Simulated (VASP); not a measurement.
CaRu2O4, 7 atoms in the cell. The typed cell holds 7 atoms: a = 3.245 Å, b = 4.579 Å, c = 5.759 Å, α = 90.08°, β = 90.04°, γ = 90.63°. 

* Program: VASP 6.6.1
* Task: relaxation of cell and atoms
* Functional: PBE
* Potentials or basis: VASP PAW PBE potentials, release 64 (Ca_sv, Ru_pv, O)
* Cutoff: 600 eV
* k mesh: 6 × 6 × 4
* Occupations: gaussian, width 0.2 eV
* Spin: no spin polarisation
* Dipole correction: no
* Further INCAR settings: ALGO = Normal; EDIFF = 1e-06; IBRION = 2; EDIFFG = -0.025; NSW = 80; ISIF = 3

Potentials or basis: VASP PAW PBE potentials, release 64 (Ca_sv, Ru_pv, O).

Run with:

```bash
$ cat potpaw_PBE.64/Ca_sv/POTCAR potpaw_PBE.64/Ru_pv/POTCAR potpaw_PBE.64/O/POTCAR > POTCAR
$ mpirun -np 1 vasp_std > vasp.out
```

Hardware: 1 thread of Intel(R) Xeon(R) 6975P-C (Granite Rapids), on a shared host.

How long does it take, and how much memory?

Wall time 44 min on 1 thread of Intel(R) Xeon(R) 6975P-C (Granite Rapids), on a shared host, peak memory 0.42 GiB. Counts: scf iterations 234, k points 76, ion steps 26.
